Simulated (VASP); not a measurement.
Input of a VASP 6.6.1 run:

INCAR

```
SYSTEM = AlAs
PREC = Accurate ; ENCUT = 400
EDIFF = 1E-6 ; ISMEAR = 0
SIGMA = 0.05 ; LREAL = .False.
LASPH = .True. ; NELM = 120
ALGO = Normal ; ISIF = 2
LWAVE = .False. ; LCHARG = .True.
LDIPOL = .True. ; IDIPOL = 3
DIPOL = 0.5 0.5 0.374 ; GGA = PE
IVDW = 12 ; LELF = .True.
LVHAR = .True. ; LVACPOTAV = .True.
NBANDS = 16 ; GGA_COMPAT = .False.
NELMDL = -8
```

File KPOINTS:

```
Automatic mesh
0
Gamma
  9 9 1
  0 0 0
```

The input POSCAR:

```
AlAs
1.0
    4.0381638297      0.0000000000      0.0000000000
   -2.0190819148      3.4971524611      0.0000000000
    0.0000000000      0.0000000000     18.4172773816
Al As
2 2
Direct
    0.3333333333      0.6666666667      0.2692384215
    0.6666666667      1.3333333333      0.5042698326
    0.6666666667      0.3333333333      0.2443357890
    1.0000000000      1.0000000000      0.4793672000
```

Potentials or basis: VASP PAW PBE potentials, release 64 (Al, As).

Run with:

```sh
$ cat potpaw_PBE.64/Al/POTCAR potpaw_PBE.64/As/POTCAR > POTCAR
$ mpirun -np 1 vasp_std > vasp.out
```

What does it give for the largest force?

0.117 eV/Å.

Predict the dispersion energy per atom.

-0.175 eV.

What does it give for the band gap on the k mesh?

1.18 eV (least direct gap 1.56 eV).

Forces in eV/Å, atoms in the order of the input:
```
Al   0.000  0.000  0.117
Al   0.000  0.000 -0.068
As   0.000  0.000  0.034
As   0.000  0.000 -0.083
```

Caveat: the cell differs from its parent crystal (layers slid over each other).

The PBE+D3(BJ) single point behind this (4 atoms in its input) needed 79 s on one MPI rank of Intel Xeon 8481C. The host was shared with other jobs.
